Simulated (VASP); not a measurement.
# Ca3H4 (Im-3m) in VASP: further runs

Ca3H4 is run at these levels: PBE; tasks: single point, relaxation of cell and atoms.

Program: VASP 6.6.1. These are calculated values, not measurements. Logs are shortened: lines on timing, memory, paths and dates and some standing lists are left out, and cuts for length are marked.

## Step 1: The cell of the first run

The structure is cubic, space group Im-3m (No. 229). Conventional cell: a = 6.024 Å, b = 6.024 Å, c = 6.024 Å, α = 90.00°, β = 90.00°, γ = 90.00°. Within 3.4 Å of Ca (site symmetry 4/mmm) lie 8 H at 2.61 Å and 4 Ca at 3.01 Å. H (site symmetry -3m) has 6 Ca at 2.61 Å and 6 H at 3.01 Å within 3.4 Å.

The cell was generated, and may not be a known phase.

## Step 2: Single point, PBE

INCAR

```
  ALGO = Fast
  EDIFF = 1E-7
  ENCUT = 520
  GGA = PE
  ISIF = 2
  ISMEAR = 0
  LASPH = True
  LCHARG = False
  LREAL = False
  LWAVE = False
  NBANDS = 26
  NELM = 80
  PREC = Accurate
  SIGMA = 0.1
```

KPOINTS

```
k-points
0
Gamma
  4 4 4
```

POSCAR

```
Ca3H4
1.0
   -3.0119749960      3.0119749960      3.0119749960
    3.0119749960     -3.0119749960      3.0119749960
    3.0119749960      3.0119749960     -3.0119749960
Ca H
3 4
Direct
    0.0000000000      0.5000000000      0.5000000000
    0.5000000000      0.0000000000      0.5000000000
    0.5000000000      0.5000000000      0.0000000000
    0.5000000000      0.5000000000      0.5000000000
    0.0000000000      0.0000000000      0.5000000000
    0.0000000000      0.5000000000      0.0000000000
    0.5000000000      0.0000000000      0.0000000000
```

Potentials or basis: VASP PAW PBE potentials, release 64 (Ca_sv, H).

Command:

```console
$ cat potpaw_PBE.64/Ca_sv/POTCAR potpaw_PBE.64/H/POTCAR > POTCAR
$ mpirun -np 1 vasp_std > vasp.out
```

OUTCAR:

```text
EDIFF = 1E-7
   ENCUT = 520
   GGA = PE
   ISIF = 2
   ISMEAR = 0
   LASPH = True
   LREAL = False
   NELM = 80
   PREC = Accurate

 ion  position               nearest neighbor table
   1  0.000  0.500  0.500-   2 3.01   3 3.01   3 3.01   2 3.01
   2  0.500  0.000  0.500-   1 3.01   3 3.01   3 3.01   1 3.01
   3  0.500  0.500  0.000-   1 3.01   2 3.01   2 3.01   1 3.01
   4  0.500  0.500  0.500-
   5  0.000  0.000  0.500-
   6  0.000  0.500  0.000-
   7  0.500  0.000  0.000-

  LATTYP: Found a body centered cubic cell.
 ALAT       =     6.0239499920

  Lattice vectors:

 A1 = (  -3.0119749960,   3.0119749960,   3.0119749960)
 A2 = (   3.0119749960,  -3.0119749960,   3.0119749960)
 A3 = (   3.0119749960,   3.0119749960,  -3.0119749960)

Analysis of symmetry for initial positions (statically):
=====================================================================
 Subroutine PRICEL returns:
 Original cell was already a primitive cell.

 Routine SETGRP: Setting up the symmetry group for a
 body centered cubic supercell.

 Subroutine GETGRP returns: Found 48 space group operations
 (whereof 48 operations were pure point group operations)
 out of a pool of 48 trial point group operations.

The static configuration has the point symmetry O_h .

Analysis of symmetry for dynamics (positions and initial velocities):
=====================================================================
 Subroutine PRICEL returns:
 Original cell was already a primitive cell.

 Routine SETGRP: Setting up the symmetry group for a
 body centered cubic supercell.

 Subroutine GETGRP returns: Found 48 space group operations
 (whereof 48 operations were pure point group operations)
 out of a pool of 48 trial point group operations.

The dynamic configuration has the point symmetry O_h .

 Subroutine INISYM returns: Found 48 space group operations
 (whereof 48 operations are pure point group operations),
 and found     1 'primitive' translations

----------------------------------------------------------------------------------------

                                     Primitive cell

  volume of cell :     109.2985

  direct lattice vectors                    reciprocal lattice vectors
    -3.011974996  3.011974996  3.011974996     0.000000000  0.166004034  0.166004034
     3.011974996 -3.011974996  3.011974996     0.166004034  0.000000000  0.166004034
     3.011974996  3.011974996 -3.011974996     0.166004034  0.166004034  0.000000000

  length of vectors
     5.216893724  5.216893724  5.216893724     0.234765156  0.234765156  0.234765156

  position of ions in fractional coordinates (direct lattice)
     0.000000000  0.500000000  0.500000000
     0.500000000  0.000000000  0.500000000
     0.500000000  0.500000000  0.000000000
     0.500000000  0.500000000  0.500000000
     0.000000000  0.000000000  0.500000000
     0.000000000  0.500000000  0.000000000
     0.500000000  0.000000000  0.000000000

  ion indices of the primitive-cell ions
   primitive index   ion index
                 1           1
                 2           2
                 3           3
                 4           4
                 5           5
                 6           6
                 7           7

----------------------------------------------------------------------------------------

 KPOINTS: k-points

Automatic generation of k-mesh.
 Grid dimensions read from file:
 generate k-points for:    4    4    4

 Generating k-lattice:

  Cartesian coordinates                     Fractional coordinates (reciprocal lattice)
     0.000000000  0.041501009  0.041501009     0.250000000  0.000000000  0.000000000
     0.041501009  0.000000000  0.041501009     0.000000000  0.250000000  0.000000000
     0.041501009  0.041501009  0.000000000     0.000000000  0.000000000  0.250000000

  Length of vectors
     0.058691289  0.058691289  0.058691289

  Shift w.r.t. Gamma in fractional coordinates (k-lattice)
     0.000000000  0.000000000  0.000000000

 Subroutine IBZKPT returns following result:
 ===========================================

 Found      8 irreducible k-points:

 Following reciprocal coordinates:
            Coordinates               Weight
  0.000000  0.000000  0.000000      1.000000
  0.250000  0.000000  0.000000     12.000000
  0.500000  0.000000  0.000000      6.000000
  0.250000  0.250000  0.000000     24.000000
  0.250000  0.250000  0.250000      2.000000
 -0.250000  0.250000  0.250000      6.000000
  0.500000  0.500000  0.250000     12.000000
  0.500000  0.500000  0.500000      1.000000
   k-points           NKPTS =      8   k-points in BZ     NKDIM =      8   number of bands    NBANDS=     26
   number of dos      NEDOS =    301   number of ions     NIONS =      7
   total plane-waves  NPLWV =  64000
   dimension x,y,z NGX =    40 NGY =   40 NGZ =   40
   dimension x,y,z NGXF=    80 NGYF=   80 NGZF=   80
   ions per type =               3   4
   NGX,Y,Z   is equivalent  to a cutoff of  12.75, 12.75, 12.75 a.u.
   NGXF,Y,Z  is equivalent  to a cutoff of  25.49, 25.49, 25.49 a.u.
 SYSTEM =  unknown system
   PREC   = accura    normal or accurate (medium, high low for compatibility)
   ISTART =      0    job   : 0-new  1-cont  2-samecut
   ICHARG =      2    charge: 1-file 2-atom 10-const
   ISPIN  =      1    spin polarized calculation?
   LNONCOLLINEAR =      F non collinear calculations
   LSORBIT =      F    spin-orbit coupling
   LASPH  =      T    aspherical Exc in radial PAW
   ENCUT  =  520.0 eV  38.22 Ry    6.18 a.u.   9.70  9.70  9.70*2*pi/ulx,y,z
   NELM   =     80;   NELMIN=  2; NELMDL= -5     # of ELM steps
   EDIFF  = 0.1E-06   stopping-criterion for ELM
   LREAL  =      F    real-space projection
   EDIFFG = 0.1E-05   stopping-criterion for IOM
   NSW    =      0    number of steps for IOM
   IBRION =     -1    ionic relax: 0-MD 1-quasi-New 2-CG
   NFREE  =      0    steps in history (QN), initial steepest desc. (CG)
   ISIF   =      2    stress and relaxation
   ISYM   =      2    0-nonsym 1-usesym 2-fastsym
   POTIM  = 0.5000    time-step for ionic-motion
   TEBEG  =    0.0;   TEEND  =   0.0 temperature during run
   PSTRESS=    0.0 pullay stress
   NELECT =      34.0000    total number of electrons
   NUPDOWN=      -1.0000    fix difference up-down
   EMIN   =  10.00;   EMAX   =-10.00  energy-range for DOS
   EFERMI =   0.00;   METHOD = LEGACY
   ISMEAR =     0;   SIGMA  =   0.10  broadening in eV -4-tet -1-fermi 0-gaus
   EFERMI_NEDOS =   21; number of points for ismear=-14 and -15
   IALGO  =     68    algorithm
   IMIX   =      4    mixing-type and parameters
     AMIX     =   0.40;   BMIX     =  1.00
     AMIX_MAG =   1.60;   BMIX_MAG =  1.00
  volume/ion in A,a.u.               =      15.61       105.37
  Fermi-wavevector in a.u.,A,eV,Ry     =   1.109251  2.096180 16.741118  1.230437
  Thomas-Fermi vector in A             =   2.245788
   LORBIT       =      0    0 simple, 1 ext, 2 COOP (PROOUT), +10 PAW based schemes
   GGA     = PE    functional components
   LHFCALC =     F    Hartree Fock is set to
   AEXX    =    0.0000 exact exchange contribution
   IVDW    =     0    specifies the selected vdW correction
   LEPSILON=     F    determine dielectric tensor
   LRPA    =     F    only Hartree local field effects (RPA)
 non-spin polarized calculation
 RMM-DIIS sequential band-by-band and
 Gauss-broadening in eV      SIGMA  =   0.10
  energy-cutoff  :      520.00
  volume of cell :      109.30
 maximum number of plane-waves:      2988
 NGX is ok and might be reduce to    40

 number of electron      33.9999992 magnetization

 Free energy of the ion-electron system (eV)
  ---------------------------------------------------
  ext. energy  EPLUGINS =         0.00000000
  ---------------------------------------------------
  free energy    TOTEN  =       -19.45078203 eV

  energy without entropy =      -19.43007468  energy(sigma->0) =      -19.44042836

 E-fermi :   3.5247     XC(G=0):  -8.6672

 val. band max:        3.5200149163   @ k =   0.2500   0.0000   0.0000
 cond. band min:       3.5732529869   @ k =   0.0000   0.0000   0.0000
 fundamental gap:      0.0532380707
 Fermi energy:         3.5247129865

 k-point     1 :       0.0000    0.0000    0.0000
  band No.  band energies     occupation
      1     -38.7857      2.00000
      2     -38.6217      2.00000
      3     -38.6217      2.00000
      4     -20.1901      2.00000
      5     -20.1901      2.00000
      6     -20.1901      2.00000
[... 18 lines left out ...]
     25       7.0330      0.00000
     26       7.1248      0.00000

 k-point     2 :       0.2500    0.0000    0.0000
  band No.  band energies     occupation
      1     -38.7644      2.00000
      2     -38.6426      2.00000
      3     -38.6225      2.00000
      4     -20.1944      2.00000
      5     -20.0870      2.00000
      6     -20.0766      2.00000
[... 18 lines left out ...]
     25       6.4192      0.00000
     26       7.2055      0.00000

 k-point     3 :       0.5000    0.0000    0.0000
  band No.  band energies     occupation
      1     -38.7298      2.00000
      2     -38.6770      2.00000
      3     -38.6234      2.00000
      4     -20.1987      2.00000
      5     -19.8448      2.00000
      6     -19.8134      2.00000
[... 18 lines left out ...]
     25       5.9491      0.00000
     26       6.4514      0.00000

 k-point     4 :       0.2500    0.2500    0.0000
  band No.  band energies     occupation
      1     -38.7302      2.00000
      2     -38.6760      2.00000
      3     -38.6238      2.00000
      4     -20.0936      2.00000
      5     -20.0854      2.00000
      6     -19.8280      2.00000
[... 18 lines left out ...]
     25       6.5523      0.00000
     26       6.7062      0.00000

 k-point     5 :       0.2500    0.2500    0.2500
  band No.  band energies     occupation
      1     -38.6770      2.00000
      2     -38.6770      2.00000
      3     -38.6770      2.00000
      4     -19.8268      2.00000
      5     -19.8268      2.00000
      6     -19.8268      2.00000
[... 18 lines left out ...]
     25       6.4022      0.00000
     26       6.4407      0.00000

 k-point     6 :      -0.2500    0.2500    0.2500
  band No.  band energies     occupation
      1     -38.7523      2.00000
      2     -38.6751      2.00000
      3     -38.6019      2.00000
      4     -20.2028      2.00000
      5     -20.2028      2.00000
      6     -19.8434      2.00000
[... 18 lines left out ...]
     25       6.5250      0.00000
     26       6.5272      0.00000

 k-point     7 :       0.5000    0.5000    0.2500
  band No.  band energies     occupation
      1     -38.7287      2.00000
      2     -38.7082      2.00000
      3     -38.5921      2.00000
      4     -20.2111      2.00000
      5     -20.1091      2.00000
      6     -20.1015      2.00000
[... 18 lines left out ...]
     25       6.4949      0.00000
     26       6.6456      0.00000

 k-point     8 :       0.5000    0.5000    0.5000
  band No.  band energies     occupation
      1     -38.7277      2.00000
      2     -38.7277      2.00000
      3     -38.5726      2.00000
      4     -20.2232      2.00000
      5     -20.2232      2.00000
      6     -20.2232      2.00000
[... 18 lines left out ...]
     25       6.4539      0.00000
     26       6.4661      0.00000

------------------------ aborting loop because EDIFF is reached ----------------------------------------

  FORCE on cell =-STRESS in cart. coord.  units (eV):
  Direction    XX          YY          ZZ          XY          YZ          ZX
  --------------------------------------------------------------------------------------
  -------------------------------------------------------------------------------------
  Total        0.0813951      0.0813951      0.0813951      0.0000000     -0.0000000      0.0000000
  in kB        1.1931498      1.1931498      1.1931498      0.0000000     -0.0000000      0.0000000
  external PRESSURE =       1.1931498 kB  Pullay stress =       0.0000000 kB

 VOLUME and BASIS-vectors are now :
 -----------------------------------------------------------------------------
  energy-cutoff  :      520.00
  volume of cell :      109.30
      direct lattice vectors                 reciprocal lattice vectors
    -3.011974996  3.011974996  3.011974996     0.000000000  0.166004034  0.166004034
     3.011974996 -3.011974996  3.011974996     0.166004034  0.000000000  0.166004034
     3.011974996  3.011974996 -3.011974996     0.166004034  0.166004034  0.000000000

 POSITION                                       TOTAL-FORCE (eV/Angst)
 -----------------------------------------------------------------------------------
      3.01197      0.00000      0.00000         0.000000      0.000000      0.000000
      0.00000      3.01197      0.00000        -0.000000      0.000000      0.000000
      0.00000      0.00000      3.01197         0.000000     -0.000000     -0.000000
      1.50599      1.50599      1.50599        -0.000000     -0.000000      0.000000
      1.50599      1.50599     -1.50599        -0.000000     -0.000000     -0.000000
      1.50599     -1.50599      1.50599        -0.000000     -0.000000     -0.000000
     -1.50599      1.50599      1.50599        -0.000000     -0.000000      0.000000
 -----------------------------------------------------------------------------------
    total drift:                               -0.000000     -0.000000      0.000000

  FREE ENERGIE OF THE ION-ELECTRON SYSTEM (eV)
  ---------------------------------------------------
  free  energy   TOTEN  =       -19.4507820318 eV

  energy  without entropy=      -19.4300746797  energy(sigma->0) =      -19.44042836
```

Run time: 58 s. Hardware: 1 thread of Oxide Virtual Turin-like, shared host; peak memory 0.19 GiB.

Results:

```yaml
Free_energy: -19.4508 eV
Pressure: 0.1 GPa
Band_gap_on_the_k_mesh: zero (bands 17 and 18 overlap by 2.72 eV)
```

Levels at points of the mesh, in eV from the Fermi level:
| k point | band 14 | band 15 | band 16 | band 17 | band 18 | band 19 | band 20 | band 21 |
| --- | --- | --- | --- | --- | --- | --- | --- | --- |
| (0.00, 0.00, 0.00) | -4.73 | -4.73 | -4.73 | 0.05 | 0.05 | 0.82 | 3.16 | 3.16 |
| (0.50, 0.00, 0.00) | -5.56 | -4.58 | -4.12 | -0.03 | 0.49 | 0.75 | 0.76 | 1.45 |
| (0.50, 0.50, 0.50) | -4.83 | -4.83 | -2.27 | -1.58 | -1.58 | -1.14 | -0.03 | -0.03 |

Caveat: the k points lie up to 0.37 Å⁻¹ apart, too coarse for converged energies and pressures of a metal.

## Step 3: Single point, PBE

This run uses another cell than the first one, of 16.22 Å³/atom.

INCAR

```
SYSTEM = Ca3H4
PREC = Accurate ; ENCUT = 520
EDIFF = 1E-6 ; ISMEAR = 0
SIGMA = 0.1 ; LREAL = .FALSE.
LASPH = .TRUE. ; NELM = 100
ALGO = Fast ; ISIF = 2
LWAVE = .FALSE. ; LCHARG = .FALSE.
GGA = PE ; NBANDS = 26
```

KPOINTS

```
Automatic mesh
0
G
  4 4 4
  0 0 0
```

Edit POSCAR of step 2 so:

```diff
@@ -2,5 +2,5 @@
 1.0
-   -3.0119749960      3.0119749960      3.0119749960
-    3.0119749960     -3.0119749960      3.0119749960
-    3.0119749960      3.0119749960     -3.0119749960
+   -3.0505943100      3.0505943100      3.0505943100
+    3.0505943100     -3.0505943100      3.0505943100
+    3.0505943100      3.0505943100     -3.0505943100
 Ca H
```

Potentials or basis: VASP PAW PBE potentials, release 64 (Ca_sv, H).

Command:

```console
$ cat potpaw_PBE.64/Ca_sv/POTCAR potpaw_PBE.64/H/POTCAR > POTCAR
$ mpirun -np 1 vasp_std > vasp.out
```

Wall time 46 s (1 thread of Oxide Virtual Turin-like, shared host); peak memory 0.2 GiB.

It converged, with:

```yaml
Free_energy: -19.4419 eV
Pressure: -1.0 GPa
Band_gap_on_the_k_mesh: zero (bands 17 and 18 overlap by 2.71 eV)
```

Levels at points of the mesh, in eV from the Fermi level:
```
           k point  band 15  band 16  band 17  band 18  band 19  band 20
(0.00, 0.00, 0.00)    -4.60    -4.60     0.06     0.06     0.82     2.97
(0.50, 0.00, 0.00)    -4.47    -4.05    -0.03     0.44     0.70     0.78
(0.50, 0.50, 0.50)    -4.77    -2.25    -1.61    -1.61    -1.06     0.02
```

Caveat: the k points lie up to 0.36 Å⁻¹ apart, too coarse for converged energies and pressures of a metal.

(Continued in part 2 of 2.)

The gap in the log of VASP goes by the Fermi energy; the results here count the filled bands.